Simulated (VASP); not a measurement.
# V in VASP: further runs

Aim: see how the results for V move with the level of theory and the settings. Levels: revPBE+D3(BJ)+U, r2SCAN+rVV10+U, r2SCAN+D4+U, PBEsol+D4+U. Tasks: single point.

Everything below comes from runs of VASP 6.6.1. Logs are shortened: lines on timing, memory, paths and dates and some standing lists are left out, and cuts for length are marked.

### Step 1. The cell of the first run

Symmetry: Fm-3m, No. 225, cubic system. Conventional cell: a = 3.812 Å, b = 3.812 Å, c = 3.812 Å, α = 90.00°, β = 90.00°, γ = 90.00°. Within 3.6 Å of V (site symmetry m-3m) lie 12 V at 2.70 Å.

This isn't the form of V at room conditions, which is bcc.

### Step 2. Single point, revPBE+D3(BJ)+U, collinear spin, ferromagnetic start

Input file INCAR:

```
SYSTEM = V
PREC = Accurate ; ENCUT = 520
EDIFF = 1E-6 ; ISMEAR = 1
SIGMA = 0.1 ; LREAL = .FALSE.
LASPH = .TRUE. ; NELM = 150
ALGO = Normal ; ISIF = 2
LWAVE = .FALSE. ; LCHARG = .FALSE.
ISPIN = 2 ; MAGMOM = -1.16
LORBIT = 11 ; LMAXMIX = 4
LDAU = .TRUE. ; LDAUTYPE = 2
LDAUL = 2 ; LDAUU = 7
LDAUJ = 0 ; LDAUPRINT = 1
GGA = RE ; IVDW = 12
NBANDS = 16
```

Input file KPOINTS:

```
Automatic mesh
0
G
  12 12 12
  0 0 0
```

Input file POSCAR:

```
V
1.0
    0.0000000000      1.9060527419      1.9060527419
    1.9060527419      0.0000000000      1.9060527419
    1.9060527419      1.9060527419      0.0000000000
V
1
Direct
    0.0000000000      0.0000000000      0.0000000000
```

Potentials or basis: VASP PAW PBE potentials, release 64 (V_sv).

Launch:

```sh
cat potpaw_PBE.64/V_sv/POTCAR > POTCAR
mpirun -np 1 vasp_std > vasp.out
```

OUTCAR:

```text
SYSTEM = V
   PREC = Accurate
   ENCUT = 520
   EDIFF = 1E-6
   ISMEAR = 1
   LREAL = .FALSE.
   LASPH = .TRUE.
   NELM = 150
   ISIF = 2
   ISPIN = 2
   LORBIT = 11
   GGA = RE
   IVDW = 12
 IVDW          = 12

 ion  position               nearest neighbor table
   1  0.000  0.000  0.000-

  LATTYP: Found a face centered cubic cell.
 ALAT       =     3.8121054838

  Lattice vectors:

 A1 = (   0.0000000000,   1.9060527419,   1.9060527419)
 A2 = (   1.9060527419,   0.0000000000,   1.9060527419)
 A3 = (   1.9060527419,   1.9060527419,   0.0000000000)

Analysis of symmetry for initial positions (statically):
=====================================================================
 Subroutine PRICEL returns:
 Original cell was already a primitive cell.

 Routine SETGRP: Setting up the symmetry group for a
 face centered cubic supercell.

 Subroutine GETGRP returns: Found 48 space group operations
 (whereof 48 operations were pure point group operations)
 out of a pool of 48 trial point group operations.

The static configuration has the point symmetry O_h .

Analysis of symmetry for dynamics (positions and initial velocities):
=====================================================================
 Subroutine PRICEL returns:
 Original cell was already a primitive cell.

 Routine SETGRP: Setting up the symmetry group for a
 face centered cubic supercell.

 Subroutine GETGRP returns: Found 48 space group operations
 (whereof 48 operations were pure point group operations)
 out of a pool of 48 trial point group operations.

The dynamic configuration has the point symmetry O_h .

Analysis of structural, dynamic, and magnetic symmetry:
=====================================================================
 Subroutine PRICEL returns:
 Original cell was already a primitive cell.

 Routine SETGRP: Setting up the symmetry group for a
 face centered cubic supercell.

 Subroutine GETGRP returns: Found 48 space group operations
 (whereof 48 operations were pure point group operations)
 out of a pool of 48 trial point group operations.

The overall configuration has the point symmetry O_h .

 Subroutine INISYM returns: Found 48 space group operations
 (whereof 48 operations are pure point group operations),
 and found     1 'primitive' translations

----------------------------------------------------------------------------------------

                                     Primitive cell

  volume of cell :      13.8495

  direct lattice vectors                    reciprocal lattice vectors
     0.000000000  1.906052742  1.906052742    -0.262322227  0.262322227  0.262322227
     1.906052742  0.000000000  1.906052742     0.262322227 -0.262322227  0.262322227
     1.906052742  1.906052742  0.000000000     0.262322227  0.262322227 -0.262322227

  length of vectors
     2.695565638  2.695565638  2.695565638     0.454355425  0.454355425  0.454355425

  position of ions in fractional coordinates (direct lattice)
     0.000000000  0.000000000  0.000000000

  ion indices of the primitive-cell ions
   primitive index   ion index
                 1           1

----------------------------------------------------------------------------------------

 KPOINTS: Automatic mesh

Automatic generation of k-mesh.
 Grid dimensions read from file:
 generate k-points for:   12   12   12

 Generating k-lattice:

  Cartesian coordinates                     Fractional coordinates (reciprocal lattice)
    -0.021860186  0.021860186  0.021860186     0.083333333  0.000000000  0.000000000
     0.021860186 -0.021860186  0.021860186     0.000000000  0.083333333  0.000000000
     0.021860186  0.021860186 -0.021860186     0.000000000  0.000000000  0.083333333

[... 45 lines left out ...]
   NGXF,Y,Z  is equivalent  to a cutoff of  24.67, 24.67, 24.67 a.u.
 SYSTEM =  V
   PREC   = accura    normal or accurate (medium, high low for compatibility)
   ISTART =      0    job   : 0-new  1-cont  2-samecut
   ICHARG =      2    charge: 1-file 2-atom 10-const
   ISPIN  =      2    spin polarized calculation?
   LNONCOLLINEAR =      F non collinear calculations
   LSORBIT =      F    spin-orbit coupling
   LASPH  =      T    aspherical Exc in radial PAW
   ENCUT  =  520.0 eV  38.22 Ry    6.18 a.u.   5.01  5.01  5.01*2*pi/ulx,y,z
   NELM   =    150;   NELMIN=  2; NELMDL= -5     # of ELM steps
   EDIFF  = 0.1E-05   stopping-criterion for ELM
   LREAL  =      F    real-space projection
[... 7 lines left out ...]
   TEBEG  =    0.0;   TEEND  =   0.0 temperature during run
   PSTRESS=    0.0 pullay stress
   NELECT =      13.0000    total number of electrons
   NUPDOWN=      -1.0000    fix difference up-down
   EMIN   =  10.00;   EMAX   =-10.00  energy-range for DOS
   EFERMI =   0.00;   METHOD = LEGACY
   ISMEAR =     1;   SIGMA  =   0.10  broadening in eV -4-tet -1-fermi 0-gaus
   EFERMI_NEDOS =   21; number of points for ismear=-14 and -15
   IALGO  =     38    algorithm
   IMIX   =      4    mixing-type and parameters
     AMIX     =   0.40;   BMIX     =  1.00
     AMIX_MAG =   1.60;   BMIX_MAG =  1.00
  volume/ion in A,a.u.               =      13.85        93.46
  Fermi-wavevector in a.u.,A,eV,Ry     =   1.602917  3.029074 34.958033  2.569343
  Thomas-Fermi vector in A             =   2.699662
   LORBIT       =     11    0 simple, 1 ext, 2 COOP (PROOUT), +10 PAW based schemes
 LDA+U is selected, type is set to LDAUTYPE =  2
   angular momentum for each species LDAUL =     2
   U (eV)           for each species LDAUU =   7.0
   J (eV)           for each species LDAUJ =   0.0
   GGA     = RE    functional components
   LHFCALC =     F    Hartree Fock is set to
   AEXX    =    0.0000 exact exchange contribution
   IVDW    =    12    specifies the selected vdW correction
   LEPSILON=     F    determine dielectric tensor
   LRPA    =     F    only Hartree local field effects (RPA)
 spin polarized calculation
 Methfessel and Paxton  Order N= 1 SIGMA  =   0.10
  energy-cutoff  :      520.00
  volume of cell :       13.85
 maximum number of plane-waves:       388
   NGX =  9   NGY =  9   NGZ =  9

 number of electron      13.0000003 magnetization       0.0408976

atom =   1  type =  1  l = 2

 onsite density matrix

spin component  1

  0.3512 -0.0000 -0.0000  0.0000 -0.0000
 -0.0000  0.3512 -0.0000  0.0000  0.0000
 -0.0000 -0.0000  0.1773 -0.0000  0.0000
  0.0000  0.0000 -0.0000  0.3512 -0.0000
 -0.0000  0.0000  0.0000 -0.0000  0.1773

spin component  2

  0.3527 -0.0000  0.0000  0.0000 -0.0000
 -0.0000  0.3527 -0.0000  0.0000  0.0000
  0.0000 -0.0000  0.1785 -0.0000  0.0000
  0.0000  0.0000 -0.0000  0.3527 -0.0000
 -0.0000  0.0000  0.0000 -0.0000  0.1785

 occupancies and eigenvectors

  o =  0.1773  v =  0.0000  0.0000  1.0000  0.0000 -0.0000  0.0000  0.0000  0.0000  0.0000  0.0000      0.0000  0.0000  0.0000  0.0000  0.0000  0.0000  0.0000  0.0000  0.0000  0.0000
  o =  0.1773  v =  0.0000  0.0000 -0.0000 -0.0000 -1.0000  0.0000  0.0000  0.0000  0.0000  0.0000      0.0000  0.0000  0.0000  0.0000  0.0000  0.0000  0.0000  0.0000  0.0000  0.0000
  o =  0.1785  v =  0.0000  0.0000  0.0000  0.0000  0.0000  0.0000 -0.0000  0.0133 -0.0000 -0.9999      0.0000  0.0000  0.0000  0.0000  0.0000  0.0000  0.0000  0.0000  0.0000  0.0000
  o =  0.1785  v =  0.0000  0.0000  0.0000  0.0000  0.0000  0.0000 -0.0000 -0.9999  0.0000 -0.0133      0.0000  0.0000  0.0000  0.0000  0.0000  0.0000  0.0000  0.0000  0.0000  0.0000
  o =  0.3512  v =  1.0000  0.0000  0.0000  0.0000  0.0000  0.0000  0.0000  0.0000  0.0000  0.0000      0.0000  0.0000  0.0000  0.0000  0.0000  0.0000  0.0000  0.0000  0.0000  0.0000
  o =  0.3512  v =  0.0000  0.3507 -0.0000  0.9365 -0.0000  0.0000  0.0000  0.0000  0.0000  0.0000      0.0000  0.0000  0.0000  0.0000  0.0000  0.0000  0.0000  0.0000  0.0000  0.0000
  o =  0.3512  v =  0.0000  0.9365 -0.0000 -0.3507  0.0000  0.0000  0.0000  0.0000  0.0000  0.0000      0.0000  0.0000  0.0000  0.0000  0.0000  0.0000  0.0000  0.0000  0.0000  0.0000
  o =  0.3527  v =  0.0000  0.0000  0.0000  0.0000  0.0000  0.0000  0.9586 -0.0000  0.2847 -0.0000      0.0000  0.0000  0.0000  0.0000  0.0000  0.0000  0.0000  0.0000  0.0000  0.0000
  o =  0.3527  v =  0.0000  0.0000  0.0000  0.0000  0.0000  0.0000  0.2847 -0.0000 -0.9586  0.0000      0.0000  0.0000  0.0000  0.0000  0.0000  0.0000  0.0000  0.0000  0.0000  0.0000
  o =  0.3527  v =  0.0000  0.0000  0.0000  0.0000  0.0000  1.0000  0.0000  0.0000  0.0000  0.0000      0.0000  0.0000  0.0000  0.0000  0.0000  0.0000  0.0000  0.0000  0.0000  0.0000

 number of electron      13.0000003 magnetization      -0.0067401

 Free energy of the ion-electron system (eV)
  ---------------------------------------------------
  ext. energy  EPLUGINS =         0.00000000
  ---------------------------------------------------
  free energy    TOTEN  =        -1.28751360 eV

  energy without entropy =       -1.28809543  energy(sigma->0) =       -1.28770754

 E-fermi :  10.5011     XC(G=0): -12.7490

 val. band max:       10.5010043629   @ k =   0.5000   0.0000   0.0000
 cond. band min:      10.5141926805   @ k =   0.0833   0.0000   0.0000
 fundamental gap:      0.0131883177
 Fermi energy:        10.5010850813

 spin component 1

 k-point     1 :       0.0000    0.0000    0.0000
  band No.  band energies     occupation
      1     -55.1062      1.00000
      2     -28.3760      1.00000
      3     -28.3760      1.00000
      4     -28.3760      1.00000
      5       2.8951      1.00000
      6      10.4277      0.97099
[... 895 lines left out ...]
      5       7.4773      1.00000
      6       9.6865      1.00000
[... 8 lines left out ...]
     15      37.7908      0.00000
     16      38.1380      0.00000

 [... further k-points ...]

------------------------ aborting loop because EDIFF is reached ----------------------------------------

 Edisp (eV)   -1.23820

 E8    (eV) :    -0.8935

  FORCE on cell =-STRESS in cart. coord.  units (eV):
  Direction    XX          YY          ZZ          XY          YZ          ZX
  --------------------------------------------------------------------------------------
  -------------------------------------------------------------------------------------
  Total       0.77300     0.77300     0.77300     0.00000    -0.00000    -0.00000
  in kB      89.42451    89.42451    89.42451     0.00000    -0.00000    -0.00000
  external pressure =       89.42 kB  Pullay stress =        0.00 kB

 VOLUME and BASIS-vectors are now :
 -----------------------------------------------------------------------------
  energy-cutoff  :      520.00
  volume of cell :       13.85
      direct lattice vectors                 reciprocal lattice vectors
     0.000000000  1.906052742  1.906052742    -0.262322227  0.262322227  0.262322227
     1.906052742  0.000000000  1.906052742     0.262322227 -0.262322227  0.262322227
     1.906052742  1.906052742  0.000000000     0.262322227  0.262322227 -0.262322227

 POSITION                                       TOTAL-FORCE (eV/Angst)
 -----------------------------------------------------------------------------------
      0.00000      0.00000      0.00000         0.000000      0.000000      0.000000
 -----------------------------------------------------------------------------------
    total drift:                               -0.000000     -0.000000     -0.000000

  FREE ENERGIE OF THE ION-ELECTRON SYSTEM (eV)
  ---------------------------------------------------
  free  energy   TOTEN  =        -2.5257164097 eV

  energy  without entropy=       -2.5262982449  energy(sigma->0) =       -2.52591035

 total charge

# of ion       s       p       d       tot
------------------------------------------
    1        2.365   6.299   2.798  11.462

 magnetization (x)

# of ion       s       p       d       tot
------------------------------------------
    1        0.000   0.000  -0.007  -0.007
```

Wall time 54 s (1 thread of AMD EPYC 9R45 (Zen 5), shared host); peak memory 0.13 GiB.

What came out:

| Property | Result |
| --- | --- |
| Free energy | -2.5257 eV |
| Pressure | 8.9 GPa |
| Net moment | -0.01 μB per cell |
| Valence electrons inside the program's atomic spheres | V 11.46 |
| Dispersion energy per atom | -1.238 eV |

Eigenvalues of the final occupation matrices:
```csv
site,spin,trace,eigenvalues
site 1 d,1,1.41,0.18 0.18 0.35 0.35 0.35
site 1 d,2,1.42,0.18 0.18 0.35 0.35 0.35
```

Caveat: three body term missing; the cell stands under pressure; the PAW data sets were made with another functional, which shifts forces and pressure a little; the U is typed as a test and isn't derived for this compound. The state reached can hang on the start; a lower one may exist.

(Continued in part 2 of 3.)
